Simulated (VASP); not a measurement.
Here is a VASP 6.6.1 calculation.

INCAR

```
GGA = PE
ISMEAR = 1
SIGMA = 0.05
LWAVE = F
LCHARG = F
NBANDS = 16
PREC = Accurate
LASPH = T
LREAL = F
ALGO = Normal
EDIFF = 1E-7
NELM = 120
GGA_COMPAT = F
ENCUT = 500
```

KPOINTS

```
Automatic mesh
0
Gamma
  14 14 14
  0 0 0
```

Contents of KPOINTS_OPT:

```
path GHNGPH,PN
12
line-mode
reciprocal
 0.0000000000  0.0000000000  0.0000000000  G
 0.5000000000 -0.5000000000  0.5000000000  H

 0.5000000000 -0.5000000000  0.5000000000  H
 0.0000000000  0.0000000000  0.5000000000  N

 0.0000000000  0.0000000000  0.5000000000  N
 0.0000000000  0.0000000000  0.0000000000  G

 0.0000000000  0.0000000000  0.0000000000  G
 0.2500000000  0.2500000000  0.2500000000  P

 0.2500000000  0.2500000000  0.2500000000  P
 0.5000000000 -0.5000000000  0.5000000000  H

 0.2500000000  0.2500000000  0.2500000000  P
 0.0000000000  0.0000000000  0.5000000000  N
```

File POSCAR:

```
Cs
1.0
   -3.1284650614      3.1284650614      3.1284650614
    3.1284650614     -3.1284650614      3.1284650614
    3.1284650614      3.1284650614     -3.1284650614
Cs
1
Direct
    0.0000000000      0.0000000000      0.0000000000
```

Potentials or basis: VASP PAW PBE potentials, release 64 (Cs_sv).

Launch:

```console
$ cat potpaw_PBE.64/Cs_sv/POTCAR > POTCAR
$ mpirun -np 1 vasp_std > vasp.out
```

Question: Predict the pressure.

Answer: -0.1 GPa.

Question: What does it give for the band gap along the path?

Answer: Zero within the smearing.

Levels at the corners of the path, in eV from the Fermi level:
```
point  band 1  band 2  band 3  band 4  band 5  band 6  band 7  band 8  band 9
    Γ  -23.90  -10.65  -10.65  -10.65   -1.62    2.45    2.45    2.45    3.26
    H  -23.89  -10.73  -10.73  -10.73    0.69    0.69    2.85    2.85    2.85
    H  -23.89  -10.73  -10.73  -10.73    0.69    0.69    2.85    2.85    2.85
    N  -23.89  -10.76  -10.69  -10.65    0.06    0.81    1.64    3.08    3.68
    N  -23.89  -10.76  -10.69  -10.65    0.06    0.81    1.64    3.08    3.68
    Γ  -23.90  -10.65  -10.65  -10.65   -1.62    2.45    2.45    2.45    3.26
    Γ  -23.90  -10.65  -10.65  -10.65   -1.62    2.45    2.45    2.45    3.26
    P  -23.89  -10.71  -10.71  -10.71    0.97    0.97    0.97    2.21    3.76
    P  -23.89  -10.71  -10.71  -10.71    0.97    0.97    0.97    2.21    3.76
    H  -23.89  -10.73  -10.73  -10.73    0.69    0.69    2.85    2.85    2.85
    P  -23.89  -10.71  -10.71  -10.71    0.97    0.97    0.97    2.21    3.76
    N  -23.89  -10.76  -10.69  -10.65    0.06    0.81    1.64    3.08    3.68
```

Caveat: spin-orbit coupling is left out, which moves the levels of the heavy elements.

Cost: the PBE band structure behind this took 65 s of wall time on one MPI rank of Intel Xeon 6975P-C (Granite Rapids). The host was shared with other jobs, which can slow a run.
